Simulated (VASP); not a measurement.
Wanted: the native input for a VASP 6.6.1 run.

* Task: single point
* Functional: PBE
* Potentials or basis: VASP PAW PBE potentials, release 64 (Zn, Cu)
* Cutoff: 520 eV
* k mesh: 16 × 16 × 16
* Occupations: gaussian, width 0.15 eV
* Spin: no spin polarisation
* Dipole correction: no
* Further INCAR settings: ALGO = Fast; EDIFF = 1e-07; NBANDS = 18

The structure of ZnCu lies in POSCAR:

```
ZnCu
1.0
    2.9219814141      0.1991311183      0.1991311183
    0.1991311183      2.9219814141      0.1991311183
    0.1991311183      0.1991311183      2.9219814141
Zn Cu
1 1
Direct
    0.5000000000      0.5000000000      0.5000000000
    0.0000000000      0.0000000000      0.0000000000
```

One way to write it, as run:

INCAR

```
SYSTEM = ZnCu
ALGO = Fast ; EDIFF = 1E-7
ENCUT = 520 ; GGA = PE
ISIF = 2 ; ISMEAR = 0
LASPH = .True. ; LCHARG = .False.
LREAL = .False. ; LWAVE = .False.
NBANDS = 18 ; NELM = 100
PREC = Accurate ; SIGMA = 0.15
```

KPOINTS

```
k-points
0
Gamma
  16 16 16
  0 0 0
```

Potentials or basis: VASP PAW PBE potentials, release 64 (Zn, Cu).

Run with:

```sh
$ cat potpaw_PBE.64/Zn/POTCAR potpaw_PBE.64/Cu/POTCAR > POTCAR
$ mpirun -np 1 vasp_std > vasp.out
```

Results of the run:

- Pressure: 13.2 GPa
- Band gap on the k mesh: zero (an odd number of electrons rules out a gap without spin polarisation)

Caveat: the cell stands under pressure.

Run time: 75 s on 1 thread of Intel(R) Xeon(R) 6975P-C (Granite Rapids) (shared host), peak memory 0.29 GiB.
